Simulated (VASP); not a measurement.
# HoS4 (P6/mmm) in VASP: further runs, part 2 of 2

VASP 6.6.1. The steps go on from the part before.

## (5) Single point, PBE

This run uses another cell than the first one, of 27.13 Å³/atom.

The input, INCAR:

```
SYSTEM = HoS4
PREC = Accurate
ENCUT = 500
EDIFF = 1E-6
ISMEAR = 0
SIGMA = 0.1
LREAL = .False.
LASPH = .True.
NELM = 200
ALGO = Normal
ISIF = 2
LWAVE = .False.
LCHARG = .False.
GGA = PE
NBANDS = 24
GGA_COMPAT = .False.
LMAXMIX = 6
```

The input, KPOINTS:

```
regular mesh
0
Gamma
  12 12 8
  0 0 0
```

The input, POSCAR:

```
HoS4
1.0
    5.4306980392      0.0000000000      0.0000000000
   -2.7153490196      4.7031224623      0.0000000000
    0.0000000000      0.0000000000      5.3106327111
Ho S
1 4
Direct
    0.0000000000      0.0000000000      0.5000000000
    0.5000000000      0.0000000000      0.5000000000
    0.0000000000      0.5000000000      0.5000000000
    0.5000000000      0.5000000000      0.5000000000
    0.0000000000      0.0000000000      0.0000000000
```

Potentials or basis: VASP PAW PBE potentials, release 64 (Ho_3, S), 4f in core.

Command:

```bash
> cat potpaw_PBE.64/Ho_3/POTCAR potpaw_PBE.64/S/POTCAR > POTCAR
> mpirun -np 1 vasp_std > vasp.out
```

OUTCAR:

```text
SYSTEM = HoS4
   PREC = Accurate
   ENCUT = 500
   EDIFF = 1E-6
   ISMEAR = 0
   LREAL = .False.
   LASPH = .True.
   NELM = 200
   ISIF = 2
   GGA = PE

 ion  position               nearest neighbor table
   1  0.000  0.000  0.500-   5 2.66   5 2.66   2 2.72   2 2.72   4 2.72   3 2.72   3 2.72   4 2.72

   2  0.500  0.000  0.500-   1 2.72   1 2.72   4 2.72   4 2.72   3 2.72   3 2.72
   3  0.000  0.500  0.500-   4 2.72   4 2.72   1 2.72   1 2.72   2 2.72   2 2.72
   4  0.500  0.500  0.500-   3 2.72   3 2.72   1 2.72   2 2.72   2 2.72   1 2.72
   5  0.000  0.000  0.000-   1 2.66   1 2.66

  LATTYP: Found a hexagonal cell.
 ALAT       =     5.4306980392
 C/A-ratio  =     0.9778913636

  Lattice vectors:

 A1 = (   5.4306980392,   0.0000000000,   0.0000000000)
 A2 = (  -2.7153490196,   4.7031224623,   0.0000000000)
 A3 = (   0.0000000000,   0.0000000000,   5.3106327111)

Analysis of symmetry for initial positions (statically):
=====================================================================
 Subroutine PRICEL returns:
 Original cell was already a primitive cell.

[... 179 lines left out ...]
 cond. band min:       1.2148565754   @ k =   0.4167   0.0833   0.1250
 fundamental gap:      0.0037154011
 Fermi energy:         1.2146384175

 k-point     1 :       0.0000    0.0000    0.0000
  band No.  band energies     occupation
      1     -21.5382      2.00000
      2     -21.5382      2.00000
      3     -21.3637      2.00000
      4     -12.7748      2.00000
      5      -9.6780      2.00000
      6      -9.6780      2.00000
[... 637 lines left out ...]
     23       7.3824      0.00000
     24       7.8498      0.00000

 [... further k-points ...]

------------------------ aborting loop because EDIFF is reached ----------------------------------------

  FORCE on cell =-STRESS in cart. coord.  units (eV):
  Direction    XX          YY          ZZ          XY          YZ          ZX
  --------------------------------------------------------------------------------------
  -------------------------------------------------------------------------------------
  Total       -0.0188280     -0.0188280      0.0520506      0.0000000     -0.0000000      0.0000000
  in kB       -0.2223961     -0.2223961      0.6148198      0.0000000     -0.0000000      0.0000000
  external PRESSURE =       0.0566759 kB  Pullay stress =       0.0000000 kB

 VOLUME and BASIS-vectors are now :
 -----------------------------------------------------------------------------
  energy-cutoff  :      500.00
  volume of cell :      135.64
      direct lattice vectors                 reciprocal lattice vectors
     5.430698039  0.000000000  0.000000000     0.184138391  0.106312350  0.000000000
    -2.715349020  4.703122462  0.000000000     0.000000000  0.212624699  0.000000000
     0.000000000  0.000000000  5.310632711     0.000000000  0.000000000  0.188301480

 POSITION                                       TOTAL-FORCE (eV/Angst)
 -----------------------------------------------------------------------------------
      0.00000      0.00000      2.65532         0.000000      0.000000      0.000000
      2.71535      0.00000      2.65532        -0.000000      0.000000      0.000000
     -1.35767      2.35156      2.65532         0.000000      0.000000      0.000000
      1.35767      2.35156      2.65532         0.000000      0.000000      0.000000
      0.00000      0.00000      0.00000         0.000000      0.000000      0.000000
 -----------------------------------------------------------------------------------
    total drift:                                0.000000      0.000000     -0.000000

  FREE ENERGIE OF THE ION-ELECTRON SYSTEM (eV)
  ---------------------------------------------------
  free  energy   TOTEN  =       -22.3839927752 eV

  energy  without entropy=      -22.3427444369  energy(sigma->0) =      -22.36336861
```

OSZICAR:

```text
N       E                     dE             d eps       ncg     rms          rms(c)
DAV:   1     0.244258499968E+03    0.24426E+03   -0.12469E+04  4664   0.113E+03
DAV:   2     0.229274367297E+01   -0.24197E+03   -0.22785E+03  7456   0.344E+02
DAV:   3    -0.221869274459E+02   -0.24480E+02   -0.23499E+02  7320   0.891E+01
DAV:   4    -0.229517749864E+02   -0.76485E+00   -0.74894E+00  6120   0.152E+01
DAV:   5    -0.229937691747E+02   -0.41994E-01   -0.41958E-01  7608   0.431E+00    0.304E+01
DAV:   6    -0.229237391926E+02    0.70030E-01   -0.31394E+00  6984   0.725E+00    0.197E+01
DAV:   7    -0.229592371667E+02   -0.35498E-01   -0.32279E+00  6920   0.656E+00    0.116E+01
DAV:   8    -0.224168466825E+02    0.54239E+00   -0.65691E-01  6920   0.435E+00    0.134E+00
DAV:   9    -0.223873535227E+02    0.29493E-01   -0.22060E-01  6376   0.215E+00    0.501E-01
DAV:  10    -0.223838581592E+02    0.34954E-02   -0.26270E-02  6600   0.853E-01    0.250E-01
DAV:  11    -0.223852809009E+02   -0.14227E-02   -0.32237E-03  6784   0.286E-01    0.238E-01
DAV:  12    -0.223839689763E+02    0.13119E-02   -0.14885E-03  6808   0.180E-01    0.533E-02
DAV:  13    -0.223840295947E+02   -0.60618E-04   -0.60101E-04  6520   0.105E-01    0.607E-02
DAV:  14    -0.223839962188E+02    0.33376E-04   -0.52394E-05  6712   0.412E-02    0.337E-02
DAV:  15    -0.223839946587E+02    0.15601E-05   -0.96416E-06  5720   0.148E-02    0.120E-02
DAV:  16    -0.223839927334E+02    0.19253E-05   -0.41662E-06  5880   0.952E-03    0.342E-03
DAV:  17    -0.223839927752E+02   -0.41755E-07   -0.50818E-07  4008   0.518E-03
   1 F= -.22383993E+02 E0= -.22363369E+02  d E =-.412483E-01
```

stdout:

```text
POSCAR found type information on POSCAR HoS
 POSCAR found :  2 types and       5 ions
 scaLAPACK will be used
 LDA part: xc-table for (Slater+PW92), standard interpolation
 POSCAR, INCAR and KPOINTS ok, starting setup
 FFT: planning ... GRIDC
 FFT: planning ... GRID_SOFT
 FFT: planning ... GRID
 WAVECAR not read
 entering main loop
```

Wall time 7 min (1 thread of Intel Xeon Platinum 8488C (Sapphire Rapids), shared host); peak memory 0.41 GiB.

What came out:

```
Free energy            : -22.3840 eV
Pressure               : 0.0 GPa
Band gap on the k mesh : zero (an odd number of electrons rules out a gap without spin polarisation)
```

Caveat: spin-orbit coupling is left out, which moves the levels of the heavy elements; the 4f electrons are frozen in the core, so they carry no moment and show no levels; the run has no spin polarisation.

## (6) Relaxation of cell and atoms, PBE

This run uses another cell than the first one, of 27.05 Å³/atom.

The input, INCAR:

```
  ALGO = Normal
  EDIFF = 1E-7
  EDIFFG = -0.01
  ENCUT = 500
  GGA = PE
  GGA_COMPAT = F
  IBRION = 2
  ISIF = 3
  ISMEAR = 0
  LASPH = T
  LCHARG = F
  LMAXMIX = 6
  LREAL = F
  LWAVE = F
  NELM = 200
  NELMIN = 4
  NSW = 100
  PREC = Accurate
  SIGMA = 0.1
```

The input, KPOINTS:

```
k-points
0
Gamma
  12 12 8
```

Changes to POSCAR since step 5:

```diff
@@ -2,5 +2,5 @@
 1.0
-    5.4306980392      0.0000000000      0.0000000000
-   -2.7153490196      4.7031224623      0.0000000000
-    0.0000000000      0.0000000000      5.3106327111
+    5.4246932527      0.0000000000      0.0000000000
+   -2.7123466263      4.6979221645      0.0000000000
+    0.0000000000      0.0000000000      5.3068444464
 Ho S
```

Potentials or basis: VASP PAW PBE potentials, release 64 (Ho_3, S), 4f in core.

Command:

```bash
> cat potpaw_PBE.64/Ho_3/POTCAR potpaw_PBE.64/S/POTCAR > POTCAR
> mpirun -np 1 vasp_std > vasp.out
```

OUTCAR:

```text
EDIFF = 1E-7
   EDIFFG = -0.01
   ENCUT = 500
   GGA = PE
   IBRION = 2
   ISIF = 3
   ISMEAR = 0
   LASPH = T
   LREAL = F
   NELM = 200
   NELMIN = 4
   NSW = 100
   PREC = Accurate

 ion  position               nearest neighbor table
   1  0.000  0.000  0.500-   5 2.65   5 2.65   3 2.71   3 2.71   4 2.71   4 2.71   2 2.71   2 2.71

   2  0.500  0.000  0.500-   4 2.71   4 2.71   3 2.71   3 2.71   1 2.71   1 2.71
   3  0.000  0.500  0.500-   1 2.71   1 2.71   2 2.71   2 2.71   4 2.71   4 2.71
   4  0.500  0.500  0.500-   2 2.71   2 2.71   1 2.71   1 2.71   3 2.71   3 2.71
   5  0.000  0.000  0.000-   1 2.65   1 2.65

  LATTYP: Found a hexagonal cell.
 ALAT       =     5.4246932527
 C/A-ratio  =     0.9782754894

  Lattice vectors:

 A1 = (   5.4246932527,   0.0000000000,   0.0000000000)
 A2 = (  -2.7123466263,   4.6979221645,   0.0000000000)
 A3 = (   0.0000000000,   0.0000000000,   5.3068444464)

Analysis of symmetry for initial positions (statically):
=====================================================================
 Subroutine PRICEL returns:
 Original cell was already a primitive cell.

 Routine SETGRP: Setting up the symmetry group for a
 hexagonal supercell.

 Subroutine GETGRP returns: Found 24 space group operations
[... 180 lines left out ...]
  -------------------------------------------------------------------------------------
  Total        0.1387101      0.1387101      0.1321231      0.0000000      0.0000000      0.0000000
  in kB        1.6432412      1.6432412      1.5652074      0.0000000      0.0000000      0.0000000
  external PRESSURE =       1.6172299 kB  Pullay stress =       0.0000000 kB
[... 65 lines left out ...]
--------------------------------------- Ionic step        3  -------------------------------------------

 number of electron      33.0000001 magnetization

 Free energy of the ion-electron system (eV)
  ---------------------------------------------------
  ext. energy  EPLUGINS =         0.00000000
  ---------------------------------------------------
  free energy    TOTEN  =       -22.38391033 eV

  energy without entropy =      -22.34265112  energy(sigma->0) =      -22.36328073

 E-fermi :   1.2138     XC(G=0):  -8.3938

 val. band max:        1.2103708133   @ k =   0.3333   0.0000   0.3750
 cond. band min:       1.2138929600   @ k =   0.4167   0.0833   0.1250
 fundamental gap:      0.0035221468
 Fermi energy:         1.2137997659

 k-point     1 :       0.0000    0.0000    0.0000
  band No.  band energies     occupation
      1     -21.5401      2.00000
      2     -21.5401      2.00000
      3     -21.3652      2.00000
      4     -12.7768      2.00000
      5      -9.6790      2.00000
      6      -9.6790      2.00000
[... 541 lines left out ...]
     19       3.8174      0.00000
     20       5.0758      0.00000

 [... further k-points ...]

------------------------ aborting loop because EDIFF is reached ----------------------------------------

  FORCE on cell =-STRESS in cart. coord.  units (eV):
  Direction    XX          YY          ZZ          XY          YZ          ZX
  --------------------------------------------------------------------------------------
  -------------------------------------------------------------------------------------
  Total       -0.0136009     -0.0136009      0.0288977     -0.0000000     -0.0000000      0.0000000
  in kB       -0.1606309     -0.1606309      0.3412894     -0.0000000     -0.0000000      0.0000000
  external PRESSURE =       0.0066759 kB  Pullay stress =       0.0000000 kB
[... 20 lines left out ...]
  FREE ENERGIE OF THE ION-ELECTRON SYSTEM (eV)
  ---------------------------------------------------
  free  energy   TOTEN  =       -22.3839103297 eV

  energy  without entropy=      -22.3426511241  energy(sigma->0) =      -22.36328073

 reached required accuracy - stopping structural energy minimisation
```

Wall time 11 min (1 thread of Intel Xeon Platinum 8488C (Sapphire Rapids), shared host); peak memory 0.39 GiB.

Results:

```yaml
Free_energy: -22.3839 eV
Relaxed_volume: 27.13 Å³/atom
Relaxed_cell: a = 5.430 Å, b = 5.430 Å, c = 5.312 Å, α = 90.00°, β = 90.00°, γ = 120.00°
Space_group_after_relaxing_to_0.1_Å: P6/mmm (No. 191)
Energy_gained_by_relaxing: 0.0 meV/atom
Ionic_steps: 3
Pressure_after_relaxing: 0.0 GPa
Band_gap_on_the_k_mesh: zero (an odd number of electrons rules out a gap without spin polarisation)
```

Step by step:
```tsv
step	energy change (eV)	largest force (eV/Å)	pressure (GPa)	volume (Å³)
1	0.0000	0.0000	0.16	135.24
2	-0.0002	0.0000	-0.04	135.78
3	-0.0002	0.0000	0.00	135.66
```

Final structure:
```
Ho S
1.0
     5.43034    0.00000    0.00000
    -2.71517    4.70281    0.00000
     0.00000    0.00000    5.31210
Ho S
1 4
Direct
  0.00000 0.00000 0.50000
  0.50000 0.00000 0.50000
  0.00000 0.50000 0.50000
  0.50000 0.50000 0.50000
  0.00000 0.00000 0.00000
```

Levels at points of the mesh, in eV from the Fermi level:
| k point | band 13 | band 14 | band 15 | band 16 | band 17 | band 18 | band 19 | band 20 |
| --- | --- | --- | --- | --- | --- | --- | --- | --- |
| (0.00, 0.00, 0.00) | -0.22 | -0.22 | -0.19 | -0.19 | 1.21 | 2.88 | 2.88 | 3.15 |
| (0.50, 0.00, 0.00) | -1.65 | -1.38 | -0.59 | -0.57 | -0.32 | -0.17 | 2.45 | 3.98 |
| (0.00, 0.00, 0.50) | -0.88 | -0.88 | -0.34 | -0.34 | 1.22 | 3.14 | 3.14 | 4.18 |
| (0.50, 0.00, 0.50) | -1.58 | -1.53 | -1.46 | -1.37 | 0.15 | 0.40 | 2.46 | 4.76 |

Caveat: spin-orbit coupling is left out, which moves the levels of the heavy elements; the 4f electrons are frozen in the core, so they carry no moment and show no levels; the run has no spin polarisation.

## (7) The runs side by side

| task | cell | k mesh | gap on the mesh (eV) | pressure (GPa) | relaxed volume (Å³/atom) |
| --- | --- | --- | --- | --- | --- |
| single point | a = 4.830, b = 4.830, c = 5.718 Å, angles 90.0, 90.0, 120.0°, 5 atoms | 6 × 6 × 4 | none | 20.9 | - |
| single point | a = 5.425, b = 5.425, c = 5.307 Å, angles 90.0, 90.0, 120.0°, 5 atoms | 6 × 6 × 4 | none | 0.1 | - |
| relaxation of cell and atoms | relaxed from a = 4.830, b = 4.830, c = 5.718 Å, angles 90.0, 90.0, 120.0°, 5 atoms | 6 × 6 × 4 | none | -0.1 | 27.17 |
| single point | a = 5.431, b = 5.431, c = 5.311 Å, angles 90.0, 90.0, 120.0°, 5 atoms | 12 × 12 × 8 | none | 0.0 | - |
| relaxation of cell and atoms | relaxed from a = 5.425, b = 5.425, c = 5.307 Å, angles 90.0, 90.0, 120.0°, 5 atoms | 12 × 12 × 8 | none | 0.0 | 27.13 |

Alike in all rows: level PBE; potentials or basis VASP PAW PBE potentials, release 64 (Ho_3, S), 4f in core; no spin polarisation; cutoff (eV) 500; smearing gaussian 0.1 eV.

Caveats: spin-orbit coupling is left out, which moves the levels of the heavy elements; the 4f electrons are frozen in the core, so they carry no moment and show no levels; the run has no spin polarisation; the stress differs along the axes, from -5 to 34 GPa (at least some runs); the volume moved by over 15 % at a fixed basis, so the end points are rough (at least some runs).

Absolute energies hang on the potentials; compare differences alone.

The gap in the log of VASP goes by the Fermi energy; the results here count the filled bands.